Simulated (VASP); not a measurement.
Set up this calculation in VASP 6.6.1, as the native input.

* Task: electric field gradients
* Functional: r2SCAN
* Potentials or basis: VASP PAW PBE potentials, release 64 (Au)
* Cutoff: 440 eV
* k mesh: 10 × 10 × 10
* Occupations: fermi-dirac, width 0.05 eV
* Spin: no spin polarisation
* Dipole correction: no
* Further INCAR settings: ALGO = Normal; EDIFF = 1e-08; NBANDS = 18

The system is Au.

```
CELL_PARAMETERS angstrom
0.00000 3.03867 3.03867
3.03867 0.00000 3.03867
3.03867 3.03867 0.00000
ATOMIC_POSITIONS crystal
Au 0.00000 0.00000 0.00000
Au 0.25000 0.25000 0.25000
```

This isn't the form of Au at room conditions, which is fcc.

These files were run (other wordings do the same):

POSCAR

```
Au
1.0
    0.0000000000      3.0386725701      3.0386725701
    3.0386725701      0.0000000000      3.0386725701
    3.0386725701      3.0386725701      0.0000000000
Au
2
Direct
    0.0000000000      0.0000000000      0.0000000000
    0.2500000000      0.2500000000      0.2500000000
```

INCAR.step1

```
PREC = Accurate
ENCUT = 440
ISMEAR = -1
SIGMA = 0.05
LREAL = False
LASPH = True
NELM = 120
NBANDS = 18
GGA = PE
ALGO = Normal
EDIFF = 1E-5
LWAVE = True
LCHARG = False
GGA_COMPAT = False
```

INCAR.step2

```
PREC = Accurate
ENCUT = 440
EDIFF = 1E-8
ISMEAR = -1
SIGMA = 0.05
LREAL = False
LASPH = True
NELM = 120
ALGO = Normal
ISIF = 2
LWAVE = False
LCHARG = False
METAGGA = R2SCAN
LMIXTAU = True
LEFG = True
NBANDS = 18
ISTART = 1
GGA_COMPAT = False
```

KPOINTS

```
Automatic mesh
0
Gamma
  10 10 10
```

Potentials or basis: VASP PAW PBE potentials, release 64 (Au).

The run is started by

```bash
$ cat potpaw_PBE.64/Au/POTCAR > POTCAR
$ cp INCAR.step1 INCAR
$ mpirun -np 1 vasp_std > vasp.out
$ cp INCAR.step2 INCAR
$ mpirun -np 1 vasp_std > vasp.out
```

Results of the run:

| Property | Result |
| --- | --- |
| Pressure | 0.1 GPa |
| Band gap on the k mesh | zero (bands 11 and 12 overlap by 0.70 eV) |
| Largest electric field gradient by atom | zero within the noise of the run |

Caveat: the PAW data sets were made with another functional, which shifts forces and pressure a little; spin-orbit coupling is left out, which moves the levels of the heavy elements.

Wall time 4.7 min on 1 thread of Intel Xeon 8259CL, with other jobs on the host, peak memory 0.19 GiB.
